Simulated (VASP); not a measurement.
# Ba (Fm-3m) in VASP: single point with HSE06

Aim: the single point of Ba with HSE06.

All numbers are computed with VASP 6.6.1; they aren't measurements. Logs are shortened: lines on timing, memory, paths and dates and some standing lists are left out, and cuts for length are marked.

### 1 The cell of the first run

The structure is cubic, space group Fm-3m (No. 225). The conventional cell has a = 6.476 Å, b = 6.476 Å, c = 6.476 Å, α = 90.00°, β = 90.00°, γ = 90.00°.

This isn't the form of Ba at room conditions, which is bcc.

### 2 Single point, HSE06

Contents of POSCAR:

```
Ba
1.0
    0.0000000000      3.2377742875      3.2377742875
    3.2377742875      0.0000000000      3.2377742875
    3.2377742875      3.2377742875      0.0000000000
Ba
1
Direct
    0.0000000000      0.0000000000      0.0000000000
```

Contents of INCAR.step1:

```
PREC     = Accurate       # precision mode
ENCUT    = 520            # plane-wave cutoff, eV
EDIFF    = 1E-5           # SCF threshold, eV
ISMEAR   = 0              # smearing method
SIGMA    = 0.05           # smearing width, eV
LREAL    = F              # projectors in reciprocal space
LASPH    = T              # aspherical terms in the spheres
NELM     = 60             # most SCF steps
ALGO     = Normal         # electronic algorithm
ISIF     = 2              # what is computed and relaxed
LWAVE    = T              # write WAVECAR
GGA      = PE             # functional
NBANDS   = 11             # bands
```

Contents of INCAR.step2:

```
PREC     = Accurate       # precision mode
ENCUT    = 520            # plane-wave cutoff, eV
EDIFF    = 1E-7           # SCF threshold, eV
ISMEAR   = 0              # smearing method
SIGMA    = 0.05           # smearing width, eV
LREAL    = F              # projectors in reciprocal space
LASPH    = T              # aspherical terms in the spheres
NELM     = 60             # most SCF steps
ALGO     = Normal         # electronic algorithm
ISIF     = 2              # what is computed and relaxed
LWAVE    = F              # write WAVECAR
LCHARG   = T              # write CHGCAR
GGA      = PE             # functional
LHFCALC  = T              # exact exchange
HFSCREEN = 0.2079         # screening, 1/A
PRECFOCK = Normal       
LELF     = T              # ELF
LVHAR    = T            
ISTART   = 1            
NBANDS   = 11             # bands
```

Contents of KPOINTS:

```
Automatic mesh
0
Gamma
  6 6 6
```

Potentials or basis: VASP PAW PBE potentials, release 64 (Ba_sv).

Started as:

```console
$ cat potpaw_PBE.64/Ba_sv/POTCAR > POTCAR
$ cp INCAR.step1 INCAR
$ mpirun -np 1 vasp_std > vasp.out
$ cp INCAR.step2 INCAR
$ mpirun -np 1 vasp_std > vasp.out
```

OUTCAR:

```text
PREC = Accurate
   ENCUT = 520
   EDIFF = 1E-7
   ISMEAR = 0
   LREAL = F
   LASPH = T
   NELM = 60
   ISIF = 2
   GGA = PE
   LHFCALC = T
   HFSCREEN = 0.2079
   PRECFOCK = Normal
   ISTART = 1

 ion  position               nearest neighbor table
   1  0.000  0.000  0.000-

  LATTYP: Found a face centered cubic cell.
 ALAT       =     6.4755485750

  Lattice vectors:

 A1 = (   0.0000000000,   3.2377742875,   3.2377742875)
 A2 = (   3.2377742875,   0.0000000000,   3.2377742875)
 A3 = (   3.2377742875,   3.2377742875,   0.0000000000)

Analysis of symmetry for initial positions (statically):
=====================================================================
 Subroutine PRICEL returns:
 Original cell was already a primitive cell.

 Routine SETGRP: Setting up the symmetry group for a
 face centered cubic supercell.

 Subroutine GETGRP returns: Found 48 space group operations
 (whereof 48 operations were pure point group operations)
 out of a pool of 48 trial point group operations.

The static configuration has the point symmetry O_h .

Analysis of symmetry for dynamics (positions and initial velocities):
=====================================================================
 Subroutine PRICEL returns:
 Original cell was already a primitive cell.

 Routine SETGRP: Setting up the symmetry group for a
 face centered cubic supercell.

 Subroutine GETGRP returns: Found 48 space group operations
 (whereof 48 operations were pure point group operations)
 out of a pool of 48 trial point group operations.

The dynamic configuration has the point symmetry O_h .

 Subroutine INISYM returns: Found 48 space group operations
 (whereof 48 operations are pure point group operations),
 and found     1 'primitive' translations

----------------------------------------------------------------------------------------

                                     Primitive cell

  volume of cell :      67.8844

  direct lattice vectors                    reciprocal lattice vectors
     0.000000000  3.237774288  3.237774288    -0.154427071  0.154427071  0.154427071
     3.237774288  0.000000000  3.237774288     0.154427071 -0.154427071  0.154427071
     3.237774288  3.237774288  0.000000000     0.154427071  0.154427071 -0.154427071

  length of vectors
     4.578904309  4.578904309  4.578904309     0.267475533  0.267475533  0.267475533

  position of ions in fractional coordinates (direct lattice)
     0.000000000  0.000000000  0.000000000

  ion indices of the primitive-cell ions
   primitive index   ion index
                 1           1

----------------------------------------------------------------------------------------

 KPOINTS: Automatic mesh

Automatic generation of k-mesh.
 Grid dimensions read from file:
 generate k-points for:    6    6    6

 Generating k-lattice:

  Cartesian coordinates                     Fractional coordinates (reciprocal lattice)
    -0.025737845  0.025737845  0.025737845     0.166666667  0.000000000  0.000000000
     0.025737845 -0.025737845  0.025737845     0.000000000  0.166666667  0.000000000
     0.025737845  0.025737845 -0.025737845     0.000000000  0.000000000  0.166666667

  Length of vectors
     0.044579256  0.044579256  0.044579256

  Shift w.r.t. Gamma in fractional coordinates (k-lattice)
     0.000000000  0.000000000  0.000000000

 Subroutine IBZKPT returns following result:
 ===========================================

 Found     16 irreducible k-points:

 Following reciprocal coordinates:
            Coordinates               Weight
  0.000000  0.000000  0.000000      1.000000
  0.166667  0.000000  0.000000      8.000000
  0.333333  0.000000  0.000000      8.000000
  0.500000  0.000000  0.000000      4.000000
  0.166667  0.166667  0.000000      6.000000
  0.333333  0.166667  0.000000     24.000000
[... 8 lines left out ...]
 -0.333333  0.333333  0.166667     24.000000
 -0.333333  0.500000  0.166667     12.000000
   k-points           NKPTS =     16   k-points in BZ     NKDIM =    216   number of bands    NBANDS=     11
   number of dos      NEDOS =    301   number of ions     NIONS =      1
   total plane-waves  NPLWV =  46656
   dimension x,y,z NGX =    36 NGY =   36 NGZ =   36
   dimension x,y,z NGXF=    72 NGYF=   72 NGZF=   72
   ions per type =               1
   NGX,Y,Z   is equivalent  to a cutoff of  13.07, 13.07, 13.07 a.u.
   NGXF,Y,Z  is equivalent  to a cutoff of  26.14, 26.14, 26.14 a.u.
 SYSTEM =  unknown system
   PREC   = accura    normal or accurate (medium, high low for compatibility)
   ISTART =      1    job   : 0-new  1-cont  2-samecut
   ICHARG =      0    charge: 1-file 2-atom 10-const
   ISPIN  =      1    spin polarized calculation?
   LNONCOLLINEAR =      F non collinear calculations
   LSORBIT =      F    spin-orbit coupling
   LASPH  =      T    aspherical Exc in radial PAW
   ENCUT  =  520.0 eV  38.22 Ry    6.18 a.u.   8.51  8.51  8.51*2*pi/ulx,y,z
   NELM   =     60;   NELMIN=  2; NELMDL=  0     # of ELM steps
   EDIFF  = 0.1E-06   stopping-criterion for ELM
   LREAL  =      F    real-space projection
   EDIFFG = 0.1E-05   stopping-criterion for IOM
   NSW    =      0    number of steps for IOM
   IBRION =     -1    ionic relax: 0-MD 1-quasi-New 2-CG
   NFREE  =      0    steps in history (QN), initial steepest desc. (CG)
   ISIF   =      2    stress and relaxation
   ISYM   =      3    0-nonsym 1-usesym 2-fastsym
   POTIM  = 0.5000    time-step for ionic-motion
   TEBEG  =    0.0;   TEEND  =   0.0 temperature during run
   PSTRESS=    0.0 pullay stress
   NELECT =      10.0000    total number of electrons
   NUPDOWN=      -1.0000    fix difference up-down
   EMIN   =  10.00;   EMAX   =-10.00  energy-range for DOS
   EFERMI =   0.00;   METHOD = LEGACY
   ISMEAR =     0;   SIGMA  =   0.05  broadening in eV -4-tet -1-fermi 0-gaus
   EFERMI_NEDOS =   21; number of points for ismear=-14 and -15
   IALGO  =     38    algorithm
   IMIX   =      1    mixing-type and parameters
     AMIX     =   0.40;   BMIX     =  1.00
     AMIX_MAG =   1.60;   BMIX_MAG =  1.00
  volume/ion in A,a.u.               =      67.88       458.11
  Fermi-wavevector in a.u.,A,eV,Ry     =   0.864606  1.633868 10.170948  0.747544
  Thomas-Fermi vector in A             =   1.982727
   LORBIT       =      0    0 simple, 1 ext, 2 COOP (PROOUT), +10 PAW based schemes
   GGA     = PE    functional components
   LHFCALC =     T    Hartree Fock is set to
   PRECFOCK=normal    Normal, Fast or Accurate (Low or Medium for compatibility)
   ENCUT4O =  -1.0   cutoff for four orbital integrals eV
   NKREDX  =     1    reduce k-point grid by
   NKREDY  =     1    reduce k-point grid by
   NKREDZ  =     1    reduce k-point grid by
   AEXX    =    0.2500 exact exchange contribution
   HFSCREEN=    0.2079 screening length (either q_TF or 0.3 A-1)
   HFSCREENC=   0.2079 screening length for correlation (either q_TF or 0.3 A-1)
   ENCUTFOCK=  -1.0 apply spherical cutoff to Coloumb kernel
   IVDW    =     0    specifies the selected vdW correction
   LEPSILON=     F    determine dielectric tensor
   LRPA    =     F    only Hartree local field effects (RPA)
 non-spin polarized calculation
 Gauss-broadening in eV      SIGMA  =   0.05
  energy-cutoff  :      520.00
  volume of cell :       67.88
 maximum number of plane-waves:      1853
 NGX is ok and might be reduce to    36

 number of electron      10.0000000 magnetization

 Free energy of the ion-electron system (eV)
  ---------------------------------------------------
  ext. energy  EPLUGINS =         0.00000000
  ---------------------------------------------------
  free energy    TOTEN  =        -1.76902676 eV

  energy without entropy =       -1.76723255  energy(sigma->0) =       -1.76812966

 E-fermi :   1.6487     XC(G=0):  -6.0760

 val. band max:        1.5880320865   @ k =  -0.3333   0.3333   0.1667
 cond. band min:       1.6725925054   @ k =   0.5000   0.5000   0.0000
 fundamental gap:      0.0845604189
 Fermi energy:         1.6487358691

 k-point     1 :       0.0000    0.0000    0.0000
  band No.  band energies     occupation
      1     -30.0009      2.00000
      2     -13.9113      2.00000
      3     -13.9113      2.00000
      4     -13.9113      2.00000
      5      -1.7809      2.00000
      6       3.6226      0.00000
      7       3.6226      0.00000
      8       3.6226      0.00000
      9       5.1212      0.00000
     10       5.1212      0.00000
     11       7.7230      0.00000

 k-point     2 :       0.1667    0.0000    0.0000
  band No.  band energies     occupation
      1     -29.9928      2.00000
      2     -14.0156      2.00000
      3     -13.9239      2.00000
      4     -13.9239      2.00000
      5      -1.2765      2.00000
      6       3.1015      0.00000
      7       3.7861      0.00000
      8       3.7861      0.00000
      9       4.9232      0.00000
     10       4.9232      0.00000
     11       8.3304      0.00000

 k-point     3 :       0.3333    0.0000    0.0000
  band No.  band energies     occupation
      1     -29.9767      2.00000
      2     -14.2124      2.00000
      3     -13.9489      2.00000
      4     -13.9489      2.00000
      5      -0.1093      2.00000
      6       2.4486      0.00000
      7       3.6168      0.00000
      8       3.6168      0.00000
      9       5.5065      0.00000
     10       5.5065      0.00000
     11       7.4100      0.00000
[... 155 lines left out ...]
 k-point    15 :      -0.3333    0.3333    0.1667
  band No.  band energies     occupation
      1     -29.9609      2.00000
      2     -14.2122      2.00000
      3     -14.1117      2.00000
      4     -14.0175      2.00000
      5       1.5880      1.91401
      6       1.7549      0.00267
      7       2.5760      0.00000
      8       4.1483      0.00000
      9       5.7617      0.00000
     10       6.9924      0.00000
     11       7.0060      0.00000

 k-point    16 :      -0.3333    0.5000    0.1667
  band No.  band energies     occupation
      1     -29.9584      2.00000
      2     -14.2148      2.00000
      3     -14.1044      2.00000
      4     -14.0548      2.00000
      5       1.1404      2.00000
      6       1.9973      0.00000
      7       2.8214      0.00000
      8       4.3704      0.00000
      9       6.6655      0.00000
     10       7.1297      0.00000
     11       7.2667      0.00000

------------------------ aborting loop because EDIFF is reached ----------------------------------------

  FORCE on cell =-STRESS in cart. coord.  units (eV):
  Direction    XX          YY          ZZ          XY          YZ          ZX
  --------------------------------------------------------------------------------------
  -------------------------------------------------------------------------------------
  Total        0.0168188      0.0168188      0.0168188      0.0000000      0.0000000     -0.0000000
  in kB        0.3969506      0.3969506      0.3969506      0.0000000      0.0000000     -0.0000000
  external PRESSURE =       0.3969506 kB  Pullay stress =       0.0000000 kB

 VOLUME and BASIS-vectors are now :
 -----------------------------------------------------------------------------
  energy-cutoff  :      520.00
  volume of cell :       67.88
      direct lattice vectors                 reciprocal lattice vectors
     0.000000000  3.237774288  3.237774288    -0.154427071  0.154427071  0.154427071
     3.237774288  0.000000000  3.237774288     0.154427071 -0.154427071  0.154427071
     3.237774288  3.237774288  0.000000000     0.154427071  0.154427071 -0.154427071

 POSITION                                       TOTAL-FORCE (eV/Angst)
 -----------------------------------------------------------------------------------
      0.00000      0.00000      0.00000         0.000000     -0.000000      0.000000
 -----------------------------------------------------------------------------------
    total drift:                               -0.000000     -0.000000     -0.000000

  FREE ENERGIE OF THE ION-ELECTRON SYSTEM (eV)
  ---------------------------------------------------
  free  energy   TOTEN  =        -1.7690267638 eV

  energy  without entropy=       -1.7672325531  energy(sigma->0) =       -1.76812966
```

Wall time 43 min (1 thread of Intel Xeon Platinum 8259CL at 2.50GHz (Skylake/Cascade Lake), shared host); peak memory 0.32 GiB.

What came out:

* Free energy: -1.7690 eV
* Pressure: 0.0 GPa

Caveat: the PAW data sets were made with another functional, which shifts forces and pressure a little; spin-orbit coupling is left out, which moves the levels of the heavy elements.
